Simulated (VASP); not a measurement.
# SiO2 (P1) in VASP: single point with PBE

Aim: the single point of SiO2 with PBE.

Program: VASP 6.6.1. These are calculated values, not measurements. Logs are shortened: lines on timing, memory, paths and dates and some standing lists are left out, and cuts for length are marked.

### 1 The cell of the first run

The typed cell holds 9 atoms: a = 5.061 Å, b = 5.061 Å, c = 5.541 Å, α = 90.00°, β = 90.00°, γ = 120.00°.

### 2 Single point, PBE (atoms moved at random)

The input, INCAR:

```
SYSTEM = SiO2
  ALGO = Normal
  EDIFF = 1E-6
  ENCUT = 520
  GGA = PE
  ISIF = 2
  ISMEAR = -1
  LASPH = .True.
  LCHARG = .False.
  LREAL = .False.
  LWAVE = .False.
  NBANDS = 34
  NELM = 60
  PREC = Accurate
  SIGMA = 0.05
```

The input, KPOINTS:

```
k-points
0
Gamma
  6 6 5
  0 0 0
```

The input, POSCAR:

```
SiO2
1.0
    5.0610887587      0.0000000000      0.0000000000
   -2.5305443793      4.3830314358      0.0000000000
    0.0000000000      0.0000000000      5.5405014100
Si O
3 6
Direct
    0.5018820000     -0.0041560000     -0.0036060000
    0.5107040000      0.5009340000      0.3218930000
   -0.0021160000      0.5012130000      0.6722400000
    0.4197190000      0.2106470000      0.1552830000
    0.7907850000      0.2242500000      0.8272890000
    0.2055660000      0.4172530000      0.5018800000
    0.5770460000      0.7926890000      0.1677190000
    0.2083720000      0.7792070000      0.8313870000
    0.7984900000      0.5736670000      0.4947860000
```

Potentials or basis: VASP PAW PBE potentials, release 64 (Si, O).

Started as:

```console
$ cat potpaw_PBE.64/Si/POTCAR potpaw_PBE.64/O/POTCAR > POTCAR
$ mpirun -np 1 vasp_std > vasp.out
```

OUTCAR:

```text
SYSTEM = SiO2
   EDIFF = 1E-6
   ENCUT = 520
   GGA = PE
   ISIF = 2
   ISMEAR = -1
   LASPH = .True.
   LREAL = .False.
   NELM = 60
   PREC = Accurate

 ion  position               nearest neighbor table
   1  0.502  0.996  0.996-   7 1.58   4 1.61   8 1.62   5 1.63   3 3.10   2 3.10   3 3.11   2 3.11

   2  0.511  0.501  0.322-   7 1.59   4 1.60   9 1.62   6 1.70   1 3.10   1 3.11   3 3.14
   3  0.998  0.501  0.672-   5 1.53   8 1.55   9 1.58   6 1.62   1 3.10   1 3.11   2 3.14
   4  0.420  0.211  0.155-   2 1.60   1 1.61
   5  0.791  0.224  0.827-   3 1.53   1 1.63
   6  0.206  0.417  0.502-   3 1.62   2 1.70
   7  0.577  0.793  0.168-   1 1.58   2 1.59
   8  0.208  0.779  0.831-   3 1.55   1 1.62
   9  0.798  0.574  0.495-   3 1.58   2 1.62

  LATTYP: Found a hexagonal cell.
 ALAT       =     5.0610887587
 C/A-ratio  =     1.0947252013

  Lattice vectors:

 A1 = (   5.0610887587,   0.0000000000,   0.0000000000)
 A2 = (  -2.5305443793,   4.3830314358,   0.0000000000)
 A3 = (   0.0000000000,   0.0000000000,   5.5405014100)

Analysis of symmetry for initial positions (statically):
=====================================================================
 Subroutine PRICEL returns:
 Original cell was already a primitive cell.

 Routine SETGRP: Setting up the symmetry group for a
 hexagonal supercell.

 Subroutine GETGRP returns: Found  1 space group operations
 (whereof  1 operations were pure point group operations)
 out of a pool of 24 trial point group operations.

The static configuration has the point symmetry C_1 .

Analysis of symmetry for dynamics (positions and initial velocities):
=====================================================================
 Subroutine PRICEL returns:
 Original cell was already a primitive cell.

 Routine SETGRP: Setting up the symmetry group for a
 hexagonal supercell.

 Subroutine GETGRP returns: Found  1 space group operations
 (whereof  1 operations were pure point group operations)
 out of a pool of 24 trial point group operations.

The dynamic configuration has the point symmetry C_1 .

 Subroutine INISYM returns: Found  1 space group operations
 (whereof  1 operations are pure point group operations),
 and found     1 'primitive' translations

----------------------------------------------------------------------------------------

                                     Primitive cell

  volume of cell :     122.9045

  direct lattice vectors                    reciprocal lattice vectors
     5.061088759  0.000000000  0.000000000     0.197585944  0.114076298  0.000000000
    -2.530544379  4.383031436  0.000000000     0.000000000  0.228152596  0.000000000
     0.000000000  0.000000000  5.540501410     0.000000000  0.000000000  0.180489080

  length of vectors
     5.061088759  5.061088759  5.540501410     0.228152596  0.228152596  0.180489080

  position of ions in fractional coordinates (direct lattice)
     0.501882000  0.995844000  0.996394000
     0.510704000  0.500934000  0.321893000
     0.997884000  0.501213000  0.672240000
     0.419719000  0.210647000  0.155283000
     0.790785000  0.224250000  0.827289000
     0.205566000  0.417253000  0.501880000
     0.577046000  0.792689000  0.167719000
     0.208372000  0.779207000  0.831387000
     0.798490000  0.573667000  0.494786000

  ion indices of the primitive-cell ions
   primitive index   ion index
                 1           1
                 2           2
                 3           3
                 4           4
                 5           5
                 6           6
                 7           7
                 8           8
                 9           9

----------------------------------------------------------------------------------------

 KPOINTS: k-points

Automatic generation of k-mesh.
 Grid dimensions read from file:
 generate k-points for:    6    6    5

 Generating k-lattice:

  Cartesian coordinates                     Fractional coordinates (reciprocal lattice)
     0.032930991  0.019012716  0.000000000     0.166666667  0.000000000  0.000000000
     0.000000000  0.038025433  0.000000000     0.000000000  0.166666667  0.000000000
     0.000000000  0.000000000  0.036097816     0.000000000  0.000000000  0.200000000

  Length of vectors
     0.038025433  0.038025433  0.036097816

  Shift w.r.t. Gamma in fractional coordinates (k-lattice)
     0.000000000  0.000000000  0.000000000

 Subroutine IBZKPT returns following result:
 ===========================================

 Found     92 irreducible k-points:

 Following reciprocal coordinates:
            Coordinates               Weight
  0.000000  0.000000  0.000000      1.000000
  0.166667 -0.000000  0.000000      2.000000
  0.000000  0.166667  0.000000      2.000000
 -0.166667  0.166667  0.000000      2.000000
  0.333333 -0.000000  0.000000      2.000000
  0.000000  0.333333  0.000000      2.000000
[... 16 lines left out ...]
  0.000000  0.166667  0.200000      2.000000
 -0.166667  0.166667  0.200000      2.000000
 [... further k-points ...]
   k-points           NKPTS =     92   k-points in BZ     NKDIM =     92   number of bands    NBANDS=     34
   number of dos      NEDOS =    301   number of ions     NIONS =      9
   total plane-waves  NPLWV =  67200
   dimension x,y,z NGX =    40 NGY =   40 NGZ =   42
   dimension x,y,z NGXF=    80 NGYF=   80 NGZF=   84
   ions per type =               3   6
   NGX,Y,Z   is equivalent  to a cutoff of  13.14, 13.14, 12.60 a.u.
   NGXF,Y,Z  is equivalent  to a cutoff of  26.28, 26.28, 25.20 a.u.
 SYSTEM =  SiO2
   PREC   = accura    normal or accurate (medium, high low for compatibility)
   ISTART =      0    job   : 0-new  1-cont  2-samecut
   ICHARG =      2    charge: 1-file 2-atom 10-const
   ISPIN  =      1    spin polarized calculation?
   LNONCOLLINEAR =      F non collinear calculations
   LSORBIT =      F    spin-orbit coupling
   LASPH  =      T    aspherical Exc in radial PAW
   ENCUT  =  520.0 eV  38.22 Ry    6.18 a.u.   9.41  9.41 10.30*2*pi/ulx,y,z
   NELM   =     60;   NELMIN=  2; NELMDL= -5     # of ELM steps
   EDIFF  = 0.1E-05   stopping-criterion for ELM
   LREAL  =      F    real-space projection
   EDIFFG = 0.1E-04   stopping-criterion for IOM
   NSW    =      0    number of steps for IOM
   IBRION =     -1    ionic relax: 0-MD 1-quasi-New 2-CG
   NFREE  =      0    steps in history (QN), initial steepest desc. (CG)
   ISIF   =      2    stress and relaxation
   ISYM   =      2    0-nonsym 1-usesym 2-fastsym
   POTIM  = 0.5000    time-step for ionic-motion
   TEBEG  =    0.0;   TEEND  =   0.0 temperature during run
   PSTRESS=    0.0 pullay stress
   NELECT =      48.0000    total number of electrons
   NUPDOWN=      -1.0000    fix difference up-down
   EMIN   =  10.00;   EMAX   =-10.00  energy-range for DOS
   EFERMI =   0.00;   METHOD = LEGACY
   ISMEAR =    -1;   SIGMA  =   0.05  broadening in eV -4-tet -1-fermi 0-gaus
   EFERMI_NEDOS =   21; number of points for ismear=-14 and -15
   IALGO  =     38    algorithm
   IMIX   =      4    mixing-type and parameters
     AMIX     =   0.40;   BMIX     =  1.00
     AMIX_MAG =   1.60;   BMIX_MAG =  1.00
  volume/ion in A,a.u.               =      13.66        92.16
  Fermi-wavevector in a.u.,A,eV,Ry     =   1.196647  2.261335 19.483052  1.431964
  Thomas-Fermi vector in A             =   2.332582
   LORBIT       =      0    0 simple, 1 ext, 2 COOP (PROOUT), +10 PAW based schemes
   GGA     = PE    functional components
   LHFCALC =     F    Hartree Fock is set to
   AEXX    =    0.0000 exact exchange contribution
   IVDW    =     0    specifies the selected vdW correction
   LEPSILON=     F    determine dielectric tensor
   LRPA    =     F    only Hartree local field effects (RPA)
 non-spin polarized calculation
  energy-cutoff  :      520.00
  volume of cell :      122.90
 maximum number of plane-waves:      3331
 NGX is ok and might be reduce to    40
   NGX = 19   NGY = 19   NGZ = 21

 number of electron      47.9999996 magnetization

 Free energy of the ion-electron system (eV)
  ---------------------------------------------------
  ext. energy  EPLUGINS =         0.00000000
  ---------------------------------------------------
  free energy    TOTEN  =       -70.53357208 eV

  energy without entropy =      -70.53357208  energy(sigma->0) =      -70.53357208

 E-fermi :   1.9476     XC(G=0):  -8.6909

 val. band max:        0.8530334651   @ k =   0.0000   0.5000   0.0000
 cond. band min:       6.2572231508   @ k =   0.0000   0.0000   0.0000
 fundamental gap:      5.4041896857
 Fermi energy:         1.9475814484

 k-point     1 :       0.0000    0.0000    0.0000
  band No.  band energies     occupation
      1     -19.0677      2.00000
      2     -17.8274      2.00000
      3     -17.2937      2.00000
      4     -17.1646      2.00000
      5     -17.0454      2.00000
      6     -16.1033      2.00000
[... 26 lines left out ...]
     33      13.2315      0.00000
     34      13.8027      0.00000

 k-point     2 :       0.1667   -0.0000    0.0000
  band No.  band energies     occupation
      1     -19.0020      2.00000
      2     -17.8839      2.00000
      3     -17.3396      2.00000
      4     -17.1623      2.00000
      5     -17.0164      2.00000
      6     -16.1386      2.00000
[... 26 lines left out ...]
     33      13.5008      0.00000
     34      13.7412      0.00000
[... 775 lines left out ...]
     33      12.8710      0.00000
     34      13.3978      0.00000

 k-point    24 :      -0.1667    0.1667    0.2000
  band No.  band energies     occupation
      1     -18.9594      2.00000
      2     -17.9823      2.00000
      3     -17.4061      2.00000
      4     -17.0897      2.00000
      5     -16.9798      2.00000
      6     -16.1102      2.00000
[... 26 lines left out ...]
     33      12.8054      0.00000
     34      13.5024      0.00000

 [... further k-points ...]

------------------------ aborting loop because EDIFF is reached ----------------------------------------

  FORCE on cell =-STRESS in cart. coord.  units (eV):
  Direction    XX          YY          ZZ          XY          YZ          ZX
  --------------------------------------------------------------------------------------
  -------------------------------------------------------------------------------------
  Total        2.4844353     10.2227904      6.0088609     -1.2020614     -0.8505598      2.6214389
  in kB       32.3869960    133.2638726     78.3312621    -15.6700225    -11.0878629     34.1729689
  external PRESSURE =      81.3273769 kB  Pullay stress =       0.0000000 kB

 VOLUME and BASIS-vectors are now :
 -----------------------------------------------------------------------------
  energy-cutoff  :      520.00
  volume of cell :      122.90
      direct lattice vectors                 reciprocal lattice vectors
     5.061088759  0.000000000  0.000000000     0.197585944  0.114076298  0.000000000
    -2.530544379  4.383031436  0.000000000     0.000000000  0.228152596  0.000000000
     0.000000000  0.000000000  5.540501410     0.000000000  0.000000000  0.180489080

 POSITION                                       TOTAL-FORCE (eV/Angst)
 -----------------------------------------------------------------------------------
      0.02004      4.36482      5.52052        -0.535585      0.869461     -1.165288
      1.31708      2.19561      1.78345        -1.625219     -0.744264      2.914778
      3.78204      2.19683      3.72455         1.755665      0.171576     -3.230653
      1.59118      0.92327      0.86035        -0.333496     -0.167500     -0.014292
      3.43476      0.98289      4.58360        -0.916619     -3.736910      2.593556
     -0.01549      1.82883      2.78067         2.122242      0.076336     -1.385008
      0.91455      3.47438      0.92925         0.911784      0.229233     -0.043834
     -0.91723      3.41529      4.60630         0.539283      2.582302      1.744160
      2.58954      2.51440      2.74136        -1.918055      0.719766     -1.413419
 -----------------------------------------------------------------------------------
    total drift:                                0.000153     -0.000203      0.000474

  FREE ENERGIE OF THE ION-ELECTRON SYSTEM (eV)
  ---------------------------------------------------
  free  energy   TOTEN  =       -70.5335720811 eV

  energy  without entropy=      -70.5335720811  energy(sigma->0) =      -70.53357208
```

Wall time 6.6 min (1 thread of Intel Xeon Platinum 8375C at 2.90GHz (Ice Lake), shared host); peak memory 0.42 GiB.

Results:

```
Free energy            : -70.5336 eV
Pressure               : 8.1 GPa
Largest force          : 4.640 eV/Å
Band gap on the k mesh : 5.40 eV (least direct gap 5.59 eV)
```

Forces in eV/Å, atoms in the order of the input:
```
Si  -0.536  0.869 -1.165
Si  -1.625 -0.744  2.915
Si   1.756  0.172 -3.231
O   -0.333 -0.168 -0.014
O   -0.917 -3.737  2.594
O    2.122  0.076 -1.385
O    0.912  0.229 -0.044
O    0.539  2.582  1.744
O   -1.918  0.720 -1.413
```

Levels at points of the mesh, in eV from the valence-band top:
| k point | band 20 | band 21 | band 22 | band 23 | band 24 | band 25 | band 26 | band 27 | band 28 | band 29 |
| --- | --- | --- | --- | --- | --- | --- | --- | --- | --- | --- |
| (0.00, 0.00, 0.00) | -1.49 | -1.07 | -0.88 | -0.66 | -0.19 | 5.40 | 8.41 | 8.54 | 8.90 | 9.06 |
| (0.50, 0.00, 0.00) | -1.63 | -1.49 | -1.06 | -0.57 | -0.27 | 7.46 | 8.34 | 9.08 | 9.45 | 9.62 |
| (0.00, 0.50, 0.00) | -1.75 | -1.40 | -1.23 | -0.48 | 0.00 | 7.43 | 8.23 | 9.09 | 9.44 | 9.61 |
| (0.50, 0.50, 0.00) | -1.64 | -1.51 | -0.95 | -0.58 | -0.24 | 7.45 | 8.13 | 9.11 | 9.40 | 9.70 |

Caveat: the cell differs from its parent crystal (atoms moved at random); the stress differs along the axes, from 3 to 13 GPa; forces of over 1 eV/Å act on the atoms, so gaps and moduli don't describe the material at rest.
